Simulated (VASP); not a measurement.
# Ta (Pmmm) in VASP: relaxation of cell and atoms with PBE

Aim: the relaxation of cell and atoms of Ta with PBE.

All numbers are computed with VASP 6.6.1; they aren't measurements. Logs are shortened: lines on timing, memory, paths and dates and some standing lists are left out, and cuts for length are marked.

## 1. The cell of the first run

Symmetry: Pmmm, No. 47, orthorhombic system. Conventional cell: a = 2.857 Å, b = 3.017 Å, c = 4.067 Å, α = 90.00°, β = 90.00°, γ = 90.00°. Within 3.8 Å of Ta (site symmetry mmm) lie 4 Ta at 2.86 to 3.02 Å.

The cell was generated, and may not be a known phase.

## 2. Relaxation of cell and atoms, PBE

The input, INCAR:

```
SYSTEM = Ta
ALGO = Normal
EDIFF = 1E-7
EDIFFG = -0.04
ENCUT = 500
GGA = PE
GGA_COMPAT = .FALSE.
IBRION = 2
ISIF = 3
ISMEAR = 0
LASPH = .TRUE.
LCHARG = .FALSE.
LREAL = .FALSE.
LWAVE = .FALSE.
NELM = 120
NELMIN = 4
NSW = 90
PREC = Accurate
SIGMA = 0.1
```

The input, KPOINTS:

```
k-points
0
G
  6 6 4
  0 0 0
```

The input, POSCAR:

```
Ta
1.0
    2.8570973200      0.0000000000      0.0000000000
    0.0000000000      3.0165905300      0.0000000000
    0.0000000000      0.0000000000      4.0673301500
Ta
1
Direct
    0.5000000000      0.0000000000      0.5000000000
```

Potentials or basis: VASP PAW PBE potentials, release 64 (Ta_pv).

Run with:

```console
$ cat potpaw_PBE.64/Ta_pv/POTCAR > POTCAR
$ mpirun -np 1 vasp_std > vasp.out
```

OUTCAR:

```text
SYSTEM = Ta
   EDIFF = 1E-7
   EDIFFG = -0.04
   ENCUT = 500
   GGA = PE
   IBRION = 2
   ISIF = 3
   ISMEAR = 0
   LASPH = .TRUE.
   LREAL = .FALSE.
   NELM = 120
   NELMIN = 4
   NSW = 90
   PREC = Accurate

 ion  position               nearest neighbor table
   1  0.500  0.000  0.500-

  LATTYP: Found a simple orthorhombic cell.
 ALAT       =     2.8570973200
 B/A-ratio  =     1.0558235132
 C/A-ratio  =     1.4235882416

  Lattice vectors:

 A1 = (   2.8570973200,   0.0000000000,   0.0000000000)
 A2 = (   0.0000000000,   3.0165905300,   0.0000000000)
 A3 = (   0.0000000000,   0.0000000000,   4.0673301500)

Analysis of symmetry for initial positions (statically):
=====================================================================
 Subroutine PRICEL returns:
 Original cell was already a primitive cell.

 Routine SETGRP: Setting up the symmetry group for a
 simple orthorhombic supercell.

 Subroutine GETGRP returns: Found  8 space group operations
 (whereof  8 operations were pure point group operations)
 out of a pool of  8 trial point group operations.

The static configuration has the point symmetry D_2h.

Analysis of symmetry for dynamics (positions and initial velocities):
=====================================================================
 Subroutine PRICEL returns:
 Original cell was already a primitive cell.

 Routine SETGRP: Setting up the symmetry group for a
 simple orthorhombic supercell.

 Subroutine GETGRP returns: Found  8 space group operations
 (whereof  8 operations were pure point group operations)
 out of a pool of  8 trial point group operations.

The dynamic configuration has the point symmetry D_2h.

 Subroutine INISYM returns: Found  8 space group operations
 (whereof  8 operations are pure point group operations),
 and found     1 'primitive' translations

----------------------------------------------------------------------------------------

                                     Primitive cell

  volume of cell :      35.0551

  direct lattice vectors                    reciprocal lattice vectors
     2.857097320  0.000000000  0.000000000     0.350005578  0.000000000  0.000000000
     0.000000000  3.016590530  0.000000000     0.000000000  0.331500079  0.000000000
     0.000000000  0.000000000  4.067330150     0.000000000  0.000000000  0.245861527

  length of vectors
     2.857097320  3.016590530  4.067330150     0.350005578  0.331500079  0.245861527

  position of ions in fractional coordinates (direct lattice)
     0.500000000  0.000000000  0.500000000

  ion indices of the primitive-cell ions
   primitive index   ion index
                 1           1

----------------------------------------------------------------------------------------

 KPOINTS: k-points

Automatic generation of k-mesh.
 Grid dimensions read from file:
 generate k-points for:    6    6    4

 Generating k-lattice:

  Cartesian coordinates                     Fractional coordinates (reciprocal lattice)
     0.058334263  0.000000000  0.000000000     0.166666667  0.000000000  0.000000000
     0.000000000  0.055250013  0.000000000     0.000000000  0.166666667  0.000000000
     0.000000000  0.000000000  0.061465382     0.000000000  0.000000000  0.250000000

  Length of vectors
     0.058334263  0.055250013  0.061465382

  Shift w.r.t. Gamma in fractional coordinates (k-lattice)
     0.000000000  0.000000000  0.000000000

 Subroutine IBZKPT returns following result:
 ===========================================

 Found     48 irreducible k-points:

 Following reciprocal coordinates:
            Coordinates               Weight
  0.000000  0.000000  0.000000      1.000000
  0.166667  0.000000  0.000000      2.000000
  0.333333  0.000000  0.000000      2.000000
  0.500000  0.000000  0.000000      1.000000
  0.000000  0.166667  0.000000      2.000000
  0.166667  0.166667  0.000000      4.000000
[... 16 lines left out ...]
  0.333333  0.166667  0.250000      8.000000
  0.500000  0.166667  0.250000      4.000000
 [... further k-points ...]
   k-points           NKPTS =     48   k-points in BZ     NKDIM =     48   number of bands    NBANDS=      9
   number of dos      NEDOS =    301   number of ions     NIONS =      1
   total plane-waves  NPLWV =  17280
   dimension x,y,z NGX =    24 NGY =   24 NGZ =   30
   dimension x,y,z NGXF=    48 NGYF=   48 NGZF=   60
   ions per type =               1
   NGX,Y,Z   is equivalent  to a cutoff of  13.96, 13.23, 12.26 a.u.
   NGXF,Y,Z  is equivalent  to a cutoff of  27.93, 26.45, 24.52 a.u.
 SYSTEM =  Ta
   PREC   = accura    normal or accurate (medium, high low for compatibility)
   ISTART =      0    job   : 0-new  1-cont  2-samecut
   ICHARG =      2    charge: 1-file 2-atom 10-const
   ISPIN  =      1    spin polarized calculation?
   LNONCOLLINEAR =      F non collinear calculations
   LSORBIT =      F    spin-orbit coupling
   LASPH  =      T    aspherical Exc in radial PAW
   ENCUT  =  500.0 eV  36.75 Ry    6.06 a.u.   5.21  5.50  7.42*2*pi/ulx,y,z
   NELM   =    120;   NELMIN=  4; NELMDL= -5     # of ELM steps
   EDIFF  = 0.1E-06   stopping-criterion for ELM
   LREAL  =      F    real-space projection
   EDIFFG = -.4E-01   stopping-criterion for IOM
   NSW    =     90    number of steps for IOM
   IBRION =      2    ionic relax: 0-MD 1-quasi-New 2-CG
   NFREE  =      1    steps in history (QN), initial steepest desc. (CG)
   ISIF   =      3    stress and relaxation
   ISYM   =      2    0-nonsym 1-usesym 2-fastsym
   POTIM  = 0.5000    time-step for ionic-motion
   TEBEG  =    0.0;   TEEND  =   0.0 temperature during run
   PSTRESS=    0.0 pullay stress
   NELECT =      11.0000    total number of electrons
   NUPDOWN=      -1.0000    fix difference up-down
   EMIN   =  10.00;   EMAX   =-10.00  energy-range for DOS
   EFERMI =   0.00;   METHOD = LEGACY
   ISMEAR =     0;   SIGMA  =   0.10  broadening in eV -4-tet -1-fermi 0-gaus
   EFERMI_NEDOS =   21; number of points for ismear=-14 and -15
   IALGO  =     38    algorithm
   IMIX   =      4    mixing-type and parameters
     AMIX     =   0.40;   BMIX     =  1.00
     AMIX_MAG =   1.60;   BMIX_MAG =  1.00
  volume/ion in A,a.u.               =      35.06       236.56
  Fermi-wavevector in a.u.,A,eV,Ry     =   1.112471  2.102266 16.838464  1.237592
  Thomas-Fermi vector in A             =   2.249046
   LORBIT       =      0    0 simple, 1 ext, 2 COOP (PROOUT), +10 PAW based schemes
   GGA     = PE    functional components
   LHFCALC =     F    Hartree Fock is set to
   AEXX    =    0.0000 exact exchange contribution
   IVDW    =     0    specifies the selected vdW correction
   LEPSILON=     F    determine dielectric tensor
   LRPA    =     F    only Hartree local field effects (RPA)
 conjugate gradient relaxation of ions
 non-spin polarized calculation
 Gauss-broadening in eV      SIGMA  =   0.10
  energy-cutoff  :      500.00
  volume of cell :       35.06
 maximum number of plane-waves:       910
 NGX is ok and might be reduce to    24

--------------------------------------- Ionic step        1  -------------------------------------------

 number of electron      11.0000001 magnetization

 Free energy of the ion-electron system (eV)
  ---------------------------------------------------
  ext. energy  EPLUGINS =         0.00000000
  ---------------------------------------------------
  free energy    TOTEN  =        -8.90113123 eV

  energy without entropy =       -8.88928384  energy(sigma->0) =       -8.89520753

 E-fermi :   1.3697     XC(G=0):  -9.2806

 val. band max:        1.3384529844   @ k =   0.5000   0.5000   0.0000
 cond. band min:       1.3726917922   @ k =   0.3333   0.1667   0.0000
 fundamental gap:      0.0342388079
 Fermi energy:         1.3697213977

 k-point     1 :       0.0000    0.0000    0.0000
  band No.  band energies     occupation
      1     -33.7867      2.00000
      2     -33.2960      2.00000
      3     -33.0282      2.00000
      4      -4.2923      2.00000
      5      -0.6302      2.00000
      6      -0.1283      2.00000
      7       4.0383      0.00000
      8       4.6583      0.00000
      9       5.8657      0.00000
[... 265 lines left out ...]
 k-point    24 :       0.5000    0.1667    0.2500
  band No.  band energies     occupation
      1     -33.7738      2.00000
      2     -33.7036      2.00000
      3     -33.3383      2.00000
      4       0.0688      2.00000
      5       0.3213      2.00000
      6       0.9246      2.00000
      7       2.0456      0.00000
      8       3.4402      0.00000
      9       4.8551      0.00000

 [... further k-points ...]
[... 5 lines left out ...]
  --------------------------------------------------------------------------------------
  -------------------------------------------------------------------------------------
  Total       -4.9826685     -4.7275607     -3.3151718     -0.0000000      0.0000000      0.0000000
  in kB     -227.7307902   -216.0711923   -151.5185482     -0.0000000      0.0000000      0.0000000
  external PRESSURE =    -198.4401769 kB  Pullay stress =       0.0000000 kB
[... 86 lines left out ...]
  FREE ENERGIE OF THE ION-ELECTRON SYSTEM (eV)
  ---------------------------------------------------
  free  energy   TOTEN  =        -9.6727733371 eV

  energy  without entropy=       -9.6632548908  energy(sigma->0) =       -9.66801411

 E-fermi :   3.0297     XC(G=0): -10.5553

 val. band max:        3.0227097920   @ k =   0.3333   0.3333   0.0000
 cond. band min:       3.0334584720   @ k =   0.1667   0.5000   0.0000
 fundamental gap:      0.0107486800
 Fermi energy:         3.0297347388

 k-point     1 :       0.0000    0.0000    0.0000
  band No.  band energies     occupation
      1     -31.4663      2.00000
      2     -30.6126      2.00000
      3     -30.0946      2.00000
      4      -3.5230      2.00000
      5       0.1332      2.00000
      6       0.6820      2.00000
      7       7.2046      0.00000
      8       8.2977      0.00000
      9      10.2102      0.00000
[... 265 lines left out ...]
 k-point    24 :       0.5000    0.1667    0.2500
  band No.  band energies     occupation
      1     -32.2152      2.00000
      2     -31.1872      2.00000
      3     -30.7237      2.00000
      4       0.9059      2.00000
      5       2.2139      2.00000
      6       2.4214      2.00000
      7       4.1405      0.00000
      8       6.2588      0.00000
      9       8.3073      0.00000

 [... further k-points ...]

[... ionic steps 4 to 18 ...]

--------------------------------------- Ionic step       19  -------------------------------------------

 number of electron      10.9999999 magnetization

------------------------ aborting loop because EDIFF is reached ----------------------------------------

  FORCE on cell =-STRESS in cart. coord.  units (eV):
  Direction    XX          YY          ZZ          XY          YZ          ZX
  --------------------------------------------------------------------------------------
  -------------------------------------------------------------------------------------
  Total        0.0867115      0.1093791     -0.0447126      0.0000000      0.0000000      0.0000000
  in kB        6.6683875      8.4115982     -3.4385399      0.0000000      0.0000000      0.0000000
  external PRESSURE =       3.8804819 kB  Pullay stress =       0.0000000 kB
[... 55 lines left out ...]
  energy  without entropy=      -10.6207132584  energy(sigma->0) =      -10.62305378

--------------------------------------- Ionic step       21  -------------------------------------------

 number of electron      10.9999999 magnetization

 Free energy of the ion-electron system (eV)
  ---------------------------------------------------
  ext. energy  EPLUGINS =         0.00000000
  ---------------------------------------------------
  free energy    TOTEN  =       -10.62540887 eV

  energy without entropy =      -10.62078158  energy(sigma->0) =      -10.62309523

 E-fermi :   4.4991     XC(G=0): -11.7588

 val. band max:        4.4550242015   @ k =   0.5000   0.0000   0.0000
 cond. band min:       4.5268438102   @ k =   0.3333   0.3333   0.2500
 fundamental gap:      0.0718196087
 Fermi energy:         4.4990985055

 k-point     1 :       0.0000    0.0000    0.0000
  band No.  band energies     occupation
      1     -29.2679      2.00000
      2     -28.9823      2.00000
      3     -28.9793      2.00000
      4      -2.8340      2.00000
      5       1.7766      2.00000
      6       1.8854      2.00000
      7      10.2809      0.00000
      8      10.2873      0.00000
      9      10.6890      0.00000
[... 265 lines left out ...]
 k-point    24 :       0.5000    0.1667    0.2500
  band No.  band energies     occupation
      1     -30.0950      2.00000
      2     -29.6005      2.00000
      3     -29.1322      2.00000
      4       2.1108      2.00000
      5       3.3703      2.00000
      6       4.8101      0.00001
      7       5.1137      0.00000
      8       7.8516      0.00000
      9      10.7160      0.00000

 [... further k-points ...]
[... 5 lines left out ...]
  --------------------------------------------------------------------------------------
  -------------------------------------------------------------------------------------
  Total        0.0098484     -0.0116036      0.0110700     -0.0000000      0.0000000      0.0000000
  in kB        0.7558439     -0.8905555      0.8496033     -0.0000000      0.0000000      0.0000000
  external PRESSURE =       0.2382972 kB  Pullay stress =       0.0000000 kB
[... 16 lines left out ...]
  FREE ENERGIE OF THE ION-ELECTRON SYSTEM (eV)
  ---------------------------------------------------
  free  energy   TOTEN  =       -10.6254088742 eV

  energy  without entropy=      -10.6207815782  energy(sigma->0) =      -10.62309523

 reached required accuracy - stopping structural energy minimisation
```

Run time: 2 min. Hardware: 1 thread of Intel Xeon (Emerald Rapids), shared host; peak memory 0.17 GiB.

Results:

```yaml
Free_energy: -10.6254 eV
Relaxed_volume: 20.88 Å³/atom
Relaxed_cell: a = 2.728 Å, b = 2.729 Å, c = 2.804 Å, α = 90.00°, β = 90.00°, γ = 90.00°
Space_group_after_relaxing_to_0.1_Å: Pm-3m (No. 221)
Pressure_after_relaxing: 0.0 GPa
Band_gap_on_the_k_mesh: zero (an odd number of electrons rules out a gap without spin polarisation)
```

Final structure:
```
Ta
1.0
     2.72791    0.00000    0.00000
     0.00000    2.72933    0.00000
     0.00000    0.00000    2.80387
Ta
1
Direct
  0.50000 0.00000 0.50000
```

Levels at points of the mesh, in eV from the Fermi level:
```csv
k point,band 3,band 4,band 5,band 6,band 7,band 8,band 9
"(0.00, 0.00, 0.00)",-33.48,-7.33,-2.72,-2.61,5.78,5.79,6.19
"(0.50, 0.00, 0.00)",-33.37,-3.81,-1.69,-0.04,1.89,2.43,6.21
"(0.00, 0.50, 0.00)",-33.37,-3.82,-1.69,-0.05,1.89,2.44,6.21
"(0.50, 0.50, 0.00)",-33.55,-3.98,-1.43,2.71,2.72,5.09,5.10
"(0.00, 0.00, 0.50)",-33.39,-3.98,-1.78,-0.39,2.48,2.49,6.52
"(0.50, 0.00, 0.50)",-33.29,-3.98,-1.55,3.09,3.27,4.69,4.91
"(0.00, 0.50, 0.50)",-33.29,-3.98,-1.56,3.11,3.28,4.69,4.90
"(0.50, 0.50, 0.50)",-34.41,-2.50,-2.29,-2.28,7.48,8.31,8.99
```

Caveat: the k points lie up to 0.56 Å⁻¹ apart in the final cell, too coarse for converged energies and pressures of a metal; the volume moved by over 15 % at a fixed basis, so the end points are rough; spin-orbit coupling is left out, which moves the levels of the heavy elements.

The gap in the log of VASP goes by the Fermi energy; the results here count the filled bands.